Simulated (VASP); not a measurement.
# InSb (F-43m) in VASP: single point with PBE

Aim: the single point of InSb with PBE.

All numbers are computed with VASP 6.6.1; they aren't measurements. Logs are shortened: lines on timing, memory, paths and dates and some standing lists are left out, and cuts for length are marked.

## 1. The cell of the first run

It takes space group F-43m (No. 216, cubic). The conventional cell has a = 6.635 Å, b = 6.635 Å, c = 6.635 Å, α = 90.00°, β = 90.00°, γ = 90.00°. In (site symmetry -43m) has 4 Sb at 2.87 Å within 3.8 Å. Sb (site symmetry -43m) has 4 In at 2.87 Å within 3.8 Å.

## 2. Single point, PBE

File INCAR:

```
SYSTEM = InSb
PREC = Accurate
ENCUT = 500
EDIFF = 1E-6
ISMEAR = 0
SIGMA = 0.1
LREAL = .FALSE.
LASPH = .TRUE.
NELM = 120
ALGO = Normal
ISIF = 2
LWAVE = .FALSE.
LCHARG = .FALSE.
GGA = PE
NBANDS = 16
GGA_COMPAT = .FALSE.
```

File KPOINTS:

```
Automatic mesh
0
G
  12 12 12
  0 0 0
```

File POSCAR:

```
InSb
1.0
    0.0000000000      3.3175969549      3.3175969549
    3.3175969549      0.0000000000      3.3175969549
    3.3175969549      3.3175969549      0.0000000000
In Sb
1 1
Direct
    0.0000000000      0.0000000000      0.0000000000
    0.2500000000      0.2500000000      0.2500000000
```

Potentials or basis: VASP PAW PBE potentials, release 64 (In_d, Sb).

The run is started by

```console
$ cat potpaw_PBE.64/In_d/POTCAR potpaw_PBE.64/Sb/POTCAR > POTCAR
$ mpirun -np 1 vasp_std > vasp.out
```

OUTCAR:

```text
SYSTEM = InSb
   PREC = Accurate
   ENCUT = 500
   EDIFF = 1E-6
   ISMEAR = 0
   LREAL = .FALSE.
   LASPH = .TRUE.
   NELM = 120
   ISIF = 2
   GGA = PE

 ion  position               nearest neighbor table
   1  0.000  0.000  0.000-   2 2.87   2 2.87   2 2.87   2 2.87
   2  0.250  0.250  0.250-   1 2.87   1 2.87   1 2.87   1 2.87

  LATTYP: Found a face centered cubic cell.
 ALAT       =     6.6351939098

  Lattice vectors:

 A1 = (   0.0000000000,   3.3175969549,   3.3175969549)
 A2 = (   3.3175969549,   0.0000000000,   3.3175969549)
 A3 = (   3.3175969549,   3.3175969549,   0.0000000000)

Analysis of symmetry for initial positions (statically):
=====================================================================
 Subroutine PRICEL returns:
 Original cell was already a primitive cell.

 Routine SETGRP: Setting up the symmetry group for a
 face centered cubic supercell.

 Subroutine GETGRP returns: Found 24 space group operations
 (whereof 24 operations were pure point group operations)
 out of a pool of 48 trial point group operations.

The static configuration has the point symmetry T_d .

Analysis of symmetry for dynamics (positions and initial velocities):
=====================================================================
 Subroutine PRICEL returns:
 Original cell was already a primitive cell.

 Routine SETGRP: Setting up the symmetry group for a
 face centered cubic supercell.

 Subroutine GETGRP returns: Found 24 space group operations
 (whereof 24 operations were pure point group operations)
 out of a pool of 48 trial point group operations.

The dynamic configuration has the point symmetry T_d .

 Subroutine INISYM returns: Found 24 space group operations
 (whereof 24 operations are pure point group operations),
 and found     1 'primitive' translations

----------------------------------------------------------------------------------------

                                     Primitive cell

  volume of cell :      73.0299

  direct lattice vectors                    reciprocal lattice vectors
     0.000000000  3.317596955  3.317596955    -0.150711496  0.150711496  0.150711496
     3.317596955  0.000000000  3.317596955     0.150711496 -0.150711496  0.150711496
     3.317596955  3.317596955  0.000000000     0.150711496  0.150711496 -0.150711496

  length of vectors
     4.691790608  4.691790608  4.691790608     0.261039968  0.261039968  0.261039968

  position of ions in fractional coordinates (direct lattice)
     0.000000000  0.000000000  0.000000000
     0.250000000  0.250000000  0.250000000

  ion indices of the primitive-cell ions
   primitive index   ion index
                 1           1
                 2           2

----------------------------------------------------------------------------------------

 KPOINTS: Automatic mesh

Automatic generation of k-mesh.
 Grid dimensions read from file:
 generate k-points for:   12   12   12

 Generating k-lattice:

  Cartesian coordinates                     Fractional coordinates (reciprocal lattice)
    -0.012559291  0.012559291  0.012559291     0.083333333  0.000000000  0.000000000
     0.012559291 -0.012559291  0.012559291     0.000000000  0.083333333  0.000000000
     0.012559291  0.012559291 -0.012559291     0.000000000  0.000000000  0.083333333

  Length of vectors
     0.021753331  0.021753331  0.021753331

  Shift w.r.t. Gamma in fractional coordinates (k-lattice)
     0.000000000  0.000000000  0.000000000

 Subroutine IBZKPT returns following result:
 ===========================================

 Found     72 irreducible k-points:

 Following reciprocal coordinates:
            Coordinates               Weight
  0.000000  0.000000  0.000000      1.000000
  0.083333  0.000000  0.000000      8.000000
  0.166667  0.000000  0.000000      8.000000
  0.250000  0.000000  0.000000      8.000000
  0.333333  0.000000  0.000000      8.000000
  0.416667  0.000000  0.000000      8.000000
[... 16 lines left out ...]
  0.500000  0.166667  0.000000     24.000000
 -0.416667  0.166667  0.000000     24.000000
 [... further k-points ...]
   k-points           NKPTS =     72   k-points in BZ     NKDIM =     72   number of bands    NBANDS=     16
   number of dos      NEDOS =    301   number of ions     NIONS =      2
   total plane-waves  NPLWV =  46656
   dimension x,y,z NGX =    36 NGY =   36 NGZ =   36
   dimension x,y,z NGXF=    72 NGYF=   72 NGZF=   72
   ions per type =               1   1
   NGX,Y,Z   is equivalent  to a cutoff of  12.76, 12.76, 12.76 a.u.
   NGXF,Y,Z  is equivalent  to a cutoff of  25.51, 25.51, 25.51 a.u.
 SYSTEM =  InSb
   PREC   = accura    normal or accurate (medium, high low for compatibility)
   ISTART =      0    job   : 0-new  1-cont  2-samecut
   ICHARG =      2    charge: 1-file 2-atom 10-const
   ISPIN  =      1    spin polarized calculation?
   LNONCOLLINEAR =      F non collinear calculations
   LSORBIT =      F    spin-orbit coupling
   LASPH  =      T    aspherical Exc in radial PAW
   ENCUT  =  500.0 eV  36.75 Ry    6.06 a.u.   8.55  8.55  8.55*2*pi/ulx,y,z
   NELM   =    120;   NELMIN=  2; NELMDL= -5     # of ELM steps
   EDIFF  = 0.1E-05   stopping-criterion for ELM
   LREAL  =      F    real-space projection
   EDIFFG = 0.1E-04   stopping-criterion for IOM
   NSW    =      0    number of steps for IOM
   IBRION =     -1    ionic relax: 0-MD 1-quasi-New 2-CG
   NFREE  =      0    steps in history (QN), initial steepest desc. (CG)
   ISIF   =      2    stress and relaxation
   ISYM   =      2    0-nonsym 1-usesym 2-fastsym
   POTIM  = 0.5000    time-step for ionic-motion
   TEBEG  =    0.0;   TEEND  =   0.0 temperature during run
   PSTRESS=    0.0 pullay stress
   NELECT =      18.0000    total number of electrons
   NUPDOWN=      -1.0000    fix difference up-down
   EMIN   =  10.00;   EMAX   =-10.00  energy-range for DOS
   EFERMI =   0.00;   METHOD = LEGACY
   ISMEAR =     0;   SIGMA  =   0.10  broadening in eV -4-tet -1-fermi 0-gaus
   EFERMI_NEDOS =   21; number of points for ismear=-14 and -15
   IALGO  =     38    algorithm
   IMIX   =      4    mixing-type and parameters
     AMIX     =   0.40;   BMIX     =  1.00
     AMIX_MAG =   1.60;   BMIX_MAG =  1.00
  volume/ion in A,a.u.               =      36.51       246.42
  Fermi-wavevector in a.u.,A,eV,Ry     =   1.026436  1.939684 14.334713  1.053572
  Thomas-Fermi vector in A             =   2.160329
   LORBIT       =      0    0 simple, 1 ext, 2 COOP (PROOUT), +10 PAW based schemes
   GGA     = PE    functional components
   LHFCALC =     F    Hartree Fock is set to
   AEXX    =    0.0000 exact exchange contribution
   IVDW    =     0    specifies the selected vdW correction
   LEPSILON=     F    determine dielectric tensor
   LRPA    =     F    only Hartree local field effects (RPA)
 non-spin polarized calculation
 Gauss-broadening in eV      SIGMA  =   0.10
  energy-cutoff  :      500.00
  volume of cell :       73.03
 maximum number of plane-waves:      1880
 NGX is ok and might be reduce to    36

 number of electron      18.0000008 magnetization

 Free energy of the ion-electron system (eV)
  ---------------------------------------------------
  ext. energy  EPLUGINS =         0.00000000
  ---------------------------------------------------
  free energy    TOTEN  =        -6.95323028 eV

  energy without entropy =       -6.95307608  energy(sigma->0) =       -6.95315318

 E-fermi :   4.4400     XC(G=0):  -8.3832

 val. band max:        4.3785735645   @ k =   0.0000   0.0000   0.0000
 cond. band min:       4.7974326906   @ k =   0.5000   0.0000   0.0000
 fundamental gap:      0.4188591261
 Fermi energy:         4.4400262924

 k-point     1 :       0.0000    0.0000    0.0000
  band No.  band energies     occupation
      1     -10.0895      2.00000
      2     -10.0895      2.00000
      3     -10.0895      2.00000
      4     -10.0227      2.00000
      5     -10.0227      2.00000
      6      -5.9075      2.00000
[... 8 lines left out ...]
     15      12.5149      0.00000
     16      12.5149      0.00000

 k-point     2 :       0.0833    0.0000    0.0000
  band No.  band energies     occupation
      1     -10.0919      2.00000
      2     -10.0884      2.00000
      3     -10.0884      2.00000
      4     -10.0228      2.00000
      5     -10.0228      2.00000
      6      -5.8506      2.00000
[... 8 lines left out ...]
     15      12.0552      0.00000
     16      12.0552      0.00000

 k-point     3 :       0.1667    0.0000    0.0000
  band No.  band energies     occupation
      1     -10.0983      2.00000
      2     -10.0854      2.00000
      3     -10.0854      2.00000
      4     -10.0229      2.00000
      5     -10.0229      2.00000
      6      -5.6847      2.00000
[... 8 lines left out ...]
     15      11.6476      0.00000
     16      11.6476      0.00000

 k-point     4 :       0.2500    0.0000    0.0000
  band No.  band energies     occupation
      1     -10.1070      2.00000
      2     -10.0816      2.00000
      3     -10.0816      2.00000
      4     -10.0227      2.00000
      5     -10.0227      2.00000
      6      -5.4270      2.00000
[... 8 lines left out ...]
     15      11.6106      0.00000
     16      11.6106      0.00000

 k-point     5 :       0.3333    0.0000    0.0000
  band No.  band energies     occupation
      1     -10.1157      2.00000
      2     -10.0781      2.00000
      3     -10.0781      2.00000
      4     -10.0222      2.00000
      5     -10.0222      2.00000
      6      -5.1168      2.00000
[... 8 lines left out ...]
     15      12.0137      0.00000
     16      12.0137      0.00000

 k-point     6 :       0.4167    0.0000    0.0000
  band No.  band energies     occupation
      1     -10.1220      2.00000
      2     -10.0759      2.00000
      3     -10.0759      2.00000
      4     -10.0215      2.00000
      5     -10.0215      2.00000
      6      -4.8356      2.00000
[... 8 lines left out ...]
     15      12.7571      0.00000
     16      12.7571      0.00000

 k-point     7 :       0.5000    0.0000    0.0000
  band No.  band energies     occupation
      1     -10.1242      2.00000
      2     -10.0751      2.00000
      3     -10.0751      2.00000
      4     -10.0212      2.00000
      5     -10.0212      2.00000
      6      -4.7147      2.00000
[... 8 lines left out ...]
     15      13.3710      0.00000
     16      13.3710      0.00000

 k-point     8 :       0.0833    0.0833    0.0000
  band No.  band energies     occupation
      1     -10.0939      2.00000
      2     -10.0873      2.00000
      3     -10.0873      2.00000
      4     -10.0234      2.00000
      5     -10.0222      2.00000
      6      -5.8315      2.00000
[... 8 lines left out ...]
     15      11.4898      0.00000
     16      12.5839      0.00000

 k-point     9 :       0.1667    0.0833    0.0000
  band No.  band energies     occupation
      1     -10.0995      2.00000
      2     -10.0849      2.00000
      3     -10.0844      2.00000
      4     -10.0241      2.00000
      5     -10.0218      2.00000
      6      -5.7016      2.00000
[... 8 lines left out ...]
     15      11.2202      0.00000
     16      12.2985      0.00000
[... 172 lines left out ...]
 k-point    19 :       0.1667    0.1667    0.0000
  band No.  band energies     occupation
      1     -10.1057      2.00000
      2     -10.0813      2.00000
      3     -10.0813      2.00000
      4     -10.0256      2.00000
      5     -10.0209      2.00000
      6      -5.6088      2.00000
[... 8 lines left out ...]
     15      11.6115      0.00000
     16      12.7901      0.00000

 k-point    20 :       0.2500    0.1667    0.0000
  band No.  band energies     occupation
      1     -10.1132      2.00000
      2     -10.0778      2.00000
      3     -10.0773      2.00000
      4     -10.0268      2.00000
      5     -10.0201      2.00000
      6      -5.4149      2.00000
[... 8 lines left out ...]
     15      12.2830      0.00000
     16      12.7478      0.00000

 k-point    21 :       0.3333    0.1667    0.0000
  band No.  band energies     occupation
      1     -10.1203      2.00000
      2     -10.0749      2.00000
      3     -10.0735      2.00000
      4     -10.0273      2.00000
      5     -10.0196      2.00000
      6      -5.1431      2.00000
[... 8 lines left out ...]
     15      12.5783      0.00000
     16      12.9140      0.00000

 k-point    22 :       0.4167    0.1667    0.0000
  band No.  band energies     occupation
      1     -10.1260      2.00000
      2     -10.0730      2.00000
      3     -10.0709      2.00000
      4     -10.0267      2.00000
      5     -10.0196      2.00000
      6      -4.8438      2.00000
[... 8 lines left out ...]
     15      12.7410      0.00000
     16      13.4327      0.00000

 k-point    23 :       0.5000    0.1667    0.0000
  band No.  band energies     occupation
      1     -10.1289      2.00000
      2     -10.0720      2.00000
      3     -10.0699      2.00000
      4     -10.0252      2.00000
      5     -10.0202      2.00000
      6      -4.6144      2.00000
[... 8 lines left out ...]
     15      13.1261      0.00000
     16      13.4575      0.00000

 k-point    24 :      -0.4167    0.1667    0.0000
  band No.  band energies     occupation
      1     -10.1286      2.00000
      2     -10.0720      2.00000
      3     -10.0707      2.00000
      4     -10.0236      2.00000
      5     -10.0216      2.00000
      6      -4.5791      2.00000
[... 8 lines left out ...]
     15      12.4837      0.00000
     16      12.8040      0.00000

 [... further k-points ...]

------------------------ aborting loop because EDIFF is reached ----------------------------------------

  FORCE on cell =-STRESS in cart. coord.  units (eV):
  Direction    XX          YY          ZZ          XY          YZ          ZX
  --------------------------------------------------------------------------------------
  -------------------------------------------------------------------------------------
  Total       -0.0127286     -0.0127286     -0.0127286      0.0000000      0.0000000      0.0000000
  in kB       -0.2792487     -0.2792487     -0.2792487      0.0000000      0.0000000      0.0000000
  external PRESSURE =      -0.2792487 kB  Pullay stress =       0.0000000 kB

 VOLUME and BASIS-vectors are now :
 -----------------------------------------------------------------------------
  energy-cutoff  :      500.00
  volume of cell :       73.03
      direct lattice vectors                 reciprocal lattice vectors
     0.000000000  3.317596955  3.317596955    -0.150711496  0.150711496  0.150711496
     3.317596955  0.000000000  3.317596955     0.150711496 -0.150711496  0.150711496
     3.317596955  3.317596955  0.000000000     0.150711496  0.150711496 -0.150711496

 POSITION                                       TOTAL-FORCE (eV/Angst)
 -----------------------------------------------------------------------------------
      0.00000      0.00000      0.00000         0.000000      0.000000      0.000000
      1.65880      1.65880      1.65880        -0.000000     -0.000000     -0.000000
 -----------------------------------------------------------------------------------
    total drift:                               -0.000000     -0.000000     -0.000000

  FREE ENERGIE OF THE ION-ELECTRON SYSTEM (eV)
  ---------------------------------------------------
  free  energy   TOTEN  =        -6.9532302802 eV

  energy  without entropy=       -6.9530760843  energy(sigma->0) =       -6.95315318
```

Wall time 98 s (1 thread of Intel Xeon 8481C, shared host); peak memory 0.25 GiB.

Results:

```yaml
Free_energy: -6.9532 eV
Pressure: 0.0 GPa
Band_gap_on_the_k_mesh: zero (filled and empty bands touch)
```

Caveat: semilocal functionals underestimate gaps, and a narrow one can read as zero; spin-orbit coupling is left out, which moves the levels of the heavy elements.

The gap in the log of VASP goes by the Fermi energy; the results here count the filled bands.